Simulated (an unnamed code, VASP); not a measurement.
# LiNbO3 in VASP and in the unnamed code

File INCAR:

```
SYSTEM = LiNbO3
PREC = Accurate
ENCUT = 520
EDIFF = 1E-7
ISMEAR = 0
SIGMA = 0.05
LREAL = .FALSE.
LASPH = .TRUE.
NELM = 60
ALGO = Normal
ISIF = 2
LWAVE = .FALSE.
LCHARG = .FALSE.
GGA = PE
NBANDS = 45
```

Contents of KPOINTS:

```
regular mesh
0
G
  6 6 6
  0 0 0
```

File POSCAR:

```
LiNbO3
1.0
    2.5948427099      1.4981331371      4.6721811297
   -2.5948427099      1.4981331371      4.6721811297
    0.0000000000     -2.9962662741      4.6721811297
Li Nb O
2 2 6
Direct
    0.2932550984      0.3629581435      0.2184797001
    0.7816289705      0.7816289705      0.7816289705
    0.0004207091      0.0004207091      0.0004207091
    0.5004207091      0.5004207091      0.5004207091
    0.1105883052      0.3579662670      0.7210657481
    0.7210657481      0.1105883052      0.3579662670
    0.3579662670      0.7210657481      0.1105883052
    0.2210657481      0.8579662670      0.6105883052
    0.8579662670      0.6105883052      0.2210657481
    0.6105883052      0.2210657481      0.8579662670
```

Input for the unnamed code:

```yaml
crystal:
  lattice:
    - [2.5948427099, 1.4981331371, 4.6721811297]
    - [-2.5948427099, 1.4981331371, 4.6721811297]
    - [0.0, -2.9962662741, 4.6721811297]
  atoms:
    - { symbol: Li, position: [0.2932550984, 0.3629581435, 0.2184797001] }
    - { symbol: Li, position: [0.7816289705, 0.7816289705, 0.7816289705] }
    - { symbol: Nb, position: [0.0004207091, 0.0004207091, 0.0004207091] }
    - { symbol: Nb, position: [0.5004207091, 0.5004207091, 0.5004207091] }
    - { symbol: O, position: [0.1105883052, 0.357966267, 0.7210657481] }
    - { symbol: O, position: [0.7210657481, 0.1105883052, 0.357966267] }
    - { symbol: O, position: [0.357966267, 0.7210657481, 0.1105883052] }
    - { symbol: O, position: [0.2210657481, 0.857966267, 0.6105883052] }
    - { symbol: O, position: [0.857966267, 0.6105883052, 0.2210657481] }
    - { symbol: O, position: [0.6105883052, 0.2210657481, 0.857966267] }
basis:
  ecutwfc: 420
kpoints:
  mp_grid: { grid: [6, 6, 6] }
hamiltonian:
  xc: pbe
scf:
  occupations: { method: gaussian, width: 0.05 }
output:
  forces: true
  stress: true
  eigenvalues: true
```

Alike in both runs: task single point; functional PBE; k mesh 6 × 6 × 6; occupations gaussian, width 0.05 eV; no spin polarisation.

|  | VASP | unnamed code |
| --- | --- | --- |
| version | VASP 6.6.1 | unnamed code |
| potentials or method | VASP PAW PBE potentials, release 64 (Li_sv, Nb_sv, O), cutoff 520 eV | scalar-relativistic, plane waves, PAW |
| valence electrons in the cell | 68 | 68 |

The unnamed code gave:

| Quantity | Value |
| --- | --- |
| gap on the k mesh at the Fermi level (eV) | 3.50 |
| least direct gap on the mesh (eV) | 3.54 |
| rms of the force components (eV/Å) | 0.278 |

Problem. Which values does VASP return?

Solution. gap on the k mesh at the Fermi level (eV): 3.49; least direct gap on the mesh (eV): 3.53; rms of the force components (eV/Å): 0.281.

Atom by atom the forces differ by 0.010 eV/Å (rms over components).

Noted on VASP's run: the cutoff is short for stress, so the pressure is rough.

Run times:

- unnamed code: 49 s of wall time on 2 threads of an Intel Xeon at 2.5 GHz (Skylake/Cascade Lake), started by `dft run input.yaml --threads 2 --pin off --max-ram 5120MiB --backend cpu --events-out ev --progress --plain --runs-dir out`.

Each run was timed once on a host shared with other jobs, which can slow it. A time includes anything else that the run computed. The unnamed code was a development build. These times show the scale of the cost.
